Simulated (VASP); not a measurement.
Crystal: MnO.

```
CELL_PARAMETERS angstrom
0.00000 2.22391 2.22391
2.22391 0.00000 2.22391
2.22391 2.22391 0.00000
ATOMIC_POSITIONS crystal
Mn 0.00000 0.00000 0.00000
O 0.50000 0.50000 0.50000
```

Base run:

| Property | Result |
| --- | --- |
| Program | VASP 6.6.1 |
| Functional | PBE |
| Potentials or basis | VASP PAW PBE potentials, release 64 (Mn_pv, O) |
| Cutoff | 600 eV |
| k mesh | 16 × 16 × 16 |
| Occupations | gaussian, width 0.02 eV |
| Spin | no spin polarisation |

Its results: pressure -34.3 GPa.

The run is repeated on the same cell with these changes: spin from no spin polarisation to collinear spin, ferromagnetic start; further incar settings from ALGO = Normal; EDIFF = 1e-06; NBANDS = 16 to ALGO = Normal; EDIFF = 1e-06; NBANDS = 20. What comes out?

Pressure -0.5 GPa; net moment 4.76 μB per cell; site moments Mn +4.33; O +0.20 μB.

Caveats: the cell stands under tension (at least some runs); an odd number of electrons without spin polarisation forces a metal (at least some runs); a magnetic or distorted state may lie lower (at least some runs); a cell with one magnetic atom can't hold antiferromagnetic order, which such compounds often take (at least some runs).

Run times: of two timed runs behind this (PBE single point; inputs of 2 atoms), the shorter needed 2.1 min of wall time and the longer 3.8 min, on one MPI rank of Intel Xeon (Emerald Rapids). Launch command: `mpirun -np 1 vasp_std > vasp.out`. The hosts were shared, so the times are rough.
